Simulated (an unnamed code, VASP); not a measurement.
Two plane-wave programs on ZrH

```
Zr H
1.0
     3.24279    0.00000    0.00000
     0.00000    3.24279    0.00000
     0.00000    0.00000    4.94800
Zr H
2 2
Direct
  0.00000 0.50000 0.00000
  0.50000 0.00000 0.50000
  0.00000 0.00000 0.75000
  0.00000 0.00000 0.25000
```

Alike in both runs: task single point; functional r2SCAN; k mesh 16 × 16 × 12; occupations gaussian, width 0.15 eV; no spin polarisation.

|  | VASP | unnamed code |
| --- | --- | --- |
| version | VASP 6.6.1 | unnamed code |
| potentials or method | VASP PAW PBE potentials, release 64 (Zr_sv, H) | scalar-relativistic, plane waves, PAW |
| plane-wave cutoff (eV) | 520 | 500 |
| valence electrons in the cell | 26 | 26 |

```tsv
	VASP	unnamed code	unnamed code less VASP
gap on the k mesh at the Fermi level (eV)	none	none	-
pressure (GPa)	1.0	1.0	+0.04
traceless stress, the component that is largest in VASP (GPa)	0.29	0.31	+0.023
```

VASP's potentials were made for PBE, not for r2SCAN. A gap of «none» marks a metal or a gap that the smearing closes.

Time and hardware:

|  | VASP | unnamed code |
| --- | --- | --- |
| wall time | not given | 35 s |
| run on | 1 core | 1 thread |
| processor | Intel Xeon 6975P-C (Granite Rapids) | Arm Neoverse V2 |
| launch command | `mpirun -np 1 vasp_std > vasp.out` | `dft run input.yaml --threads 1 --pin off --max-ram 2560MiB --backend cpu --events-out ev --progress --plain --runs-dir out` |

Each run was timed once on a shared host, so it is rough. A time includes anything else that the run computed. The unnamed code was a development build.
